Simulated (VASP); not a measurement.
Zn25O24 (a cell with a defect): single point with PBE

Zn25O24 (a cell with a defect):

```
CELL_PARAMETERS angstrom
-3.27939 5.68007 5.29323
-3.27939 -5.68007 5.29323
6.55878 0.00000 5.29323
ATOMIC_POSITIONS crystal
Zn 0.33538 0.66602 0.50563
Zn 0.66602 0.50563 0.33538
Zn 0.99918 0.83210 0.67033
Zn 0.16672 0.49003 0.82975
Zn 0.49003 0.82975 0.16672
Zn 0.17262 0.99670 0.35392
Zn 0.50563 0.33538 0.66602
Zn 0.83210 0.67033 0.99918
Zn 0.82975 0.16672 0.49003
Zn 0.35392 0.17262 0.99670
Zn 0.67033 0.99918 0.83210
Zn 0.99670 0.35392 0.17262
Zn 0.33976 0.49570 0.17140
Zn 0.67445 0.33497 0.00050
Zn 0.00050 0.67445 0.33497
Zn 0.17140 0.33976 0.49570
Zn 0.50773 0.66308 0.83388
Zn 0.17455 0.79885 0.98857
Zn 0.49570 0.17140 0.33976
Zn 0.83388 0.50773 0.66308
Zn 0.79885 0.98857 0.17455
Zn 0.33497 0.00050 0.67445
Zn 0.66308 0.83388 0.50773
Zn 0.98857 0.17455 0.79885
Zn 0.06322 0.06322 0.06322
O 0.45783 0.79317 0.63334
O 0.79317 0.63334 0.45783
O 0.12464 0.96132 0.80095
O 0.30287 0.60590 0.95662
O 0.60590 0.95662 0.30287
O 0.29243 0.12921 0.46853
O 0.63334 0.45783 0.79317
O 0.96132 0.80095 0.12464
O 0.95662 0.30287 0.60590
O 0.46853 0.29243 0.12921
O 0.80095 0.12464 0.96132
O 0.12921 0.46853 0.29243
O 0.45722 0.62709 0.29664
O 0.79129 0.46640 0.12775
O 0.12775 0.79129 0.46640
O 0.29664 0.45722 0.62709
O 0.62459 0.79644 0.96312
O 0.28192 0.96307 0.12453
O 0.62709 0.29664 0.45722
O 0.96312 0.62459 0.79644
O 0.96307 0.12453 0.28192
O 0.46640 0.12775 0.79129
O 0.79644 0.96312 0.62459
O 0.12453 0.28192 0.96307
```

This cell differs from its parent crystal: with an interstitial atom, then relaxed in part.

```json
{"Program": "VASP 6.6.1", "Task": "single point", "Functional": "PBE", "Potentials or basis": "VASP PAW PBE potentials, release 64 (Zn, O)", "Cutoff": "520 eV", "k mesh": "2 × 2 × 2, shifted", "Occupations": "gaussian, width 0.01 eV", "Spin": "no spin polarisation"}
```

```
Pressure               : 4.8 GPa
Largest force          : 0.055 eV/Å
Band gap on the k mesh : 1.32 eV
```

Forces in eV/Å, atoms in the order of the input:
```
Zn  -0.001  0.000  0.001
Zn   0.001  0.001  0.001
Zn   0.002 -0.003  0.008
Zn   0.013  0.002 -0.004
Zn  -0.005 -0.013 -0.004
Zn  -0.019 -0.009 -0.016
Zn   0.001 -0.001  0.001
Zn  -0.004  0.000  0.008
Zn  -0.009  0.010 -0.004
Zn   0.017 -0.012 -0.016
Zn   0.002  0.004  0.008
Zn   0.002  0.021 -0.016
Zn  -0.002  0.001 -0.002
Zn   0.003  0.008 -0.004
Zn  -0.008 -0.001 -0.004
Zn   0.001 -0.002 -0.002
Zn   0.004 -0.003  0.003
Zn   0.002 -0.024  0.017
Zn   0.002  0.001 -0.002
Zn   0.000  0.005  0.003
Zn  -0.022  0.010  0.017
Zn   0.005 -0.006 -0.004
Zn  -0.005 -0.002  0.003
Zn   0.020  0.014  0.017
Zn   0.000  0.000 -0.046
O    0.000 -0.004 -0.004
O   -0.004  0.002 -0.004
O   -0.004 -0.002 -0.001
O    0.000  0.053 -0.017
O    0.045 -0.027 -0.017
O    0.007  0.003  0.021
O    0.003  0.003 -0.004
O    0.000  0.005 -0.001
O   -0.046 -0.026 -0.017
O   -0.006  0.004  0.021
O    0.004 -0.003 -0.001
O    0.000 -0.008  0.021
O    0.009  0.001 -0.001
O    0.001 -0.016 -0.002
O    0.014  0.009 -0.002
O   -0.005  0.008 -0.001
O    0.000 -0.005  0.000
O   -0.003  0.037  0.016
O   -0.004 -0.008 -0.001
O    0.004  0.002  0.000
O    0.033 -0.016  0.016
O   -0.015  0.007 -0.002
O   -0.004  0.003  0.000
O   -0.031 -0.021  0.016
```

Stress tensor (GPa, compression positive):
```
4.74 0.00 0.00
0.00 4.74 0.00
0.00 0.00 4.89
```

Levels at points of the mesh, in eV from the valence-band top:
| k point | band 220 | band 221 | band 222 | band 223 | band 224 | band 225 |
| --- | --- | --- | --- | --- | --- | --- |
| (0.25, 0.25, 0.25) | -1.95 | -1.94 | -0.17 | 1.56 | 1.72 | 1.84 |

Wall time 2.4 min on 1 × NVIDIA H100 80GB with 1 thread of AMD EPYC 7R13 Processor (Zen 3) (shared host), peak memory 1.5 GiB.

Caveat: the cell differs from its parent crystal (with an interstitial atom, then relaxed in part).
